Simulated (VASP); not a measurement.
SnI2: single point with HSE06

The system is SnI2.

```
CELL_PARAMETERS angstrom
0.00000 3.91440 3.91440
3.91440 0.00000 3.91440
3.91440 3.91440 0.00000
ATOMIC_POSITIONS crystal
Sn 0.00000 0.00000 0.00000
I 0.25000 0.25000 0.25000
I 0.75000 0.75000 0.75000
```

- Program: VASP 6.6.1
- Task: single point
- Functional: HSE06
- Potentials or basis: VASP PAW PBE potentials, release 64 (Sn_d, I)
- Cutoff: 400 eV
- k mesh: 2 × 2 × 2
- Occupations: gaussian, width 0.01 eV
- Spin: no spin polarisation

| Quantity | Value |
| --- | --- |
| Pressure | -0.3 GPa |
| Band gap on the k mesh | 2.44 eV (least direct gap 2.49 eV) |

Levels at points of the mesh, in eV from the valence-band top:
```
           k point  band 12  band 13  band 14  band 15  band 16  band 17
(0.00, 0.00, 0.00)    -1.39    -1.39    -1.39     2.44     2.44     2.44
(0.50, 0.00, 0.00)    -1.89    -1.89    -0.21     3.71     3.71     4.39
(0.50, 0.50, 0.00)    -0.38    -0.38     0.00     2.49     4.53     4.53
```

Wall time 100 s on 1 thread of Intel Xeon 8481C (shared host), peak memory 0.31 GiB.

Caveat: the k points lie up to 0.70 Å⁻¹ apart; the structure was generated, so it needn't be the stable form of SnI2; the PAW data sets were made with another functional, which shifts forces and pressure a little; spin-orbit coupling is left out, which moves the levels of the heavy elements. A k mesh can miss the band edges.
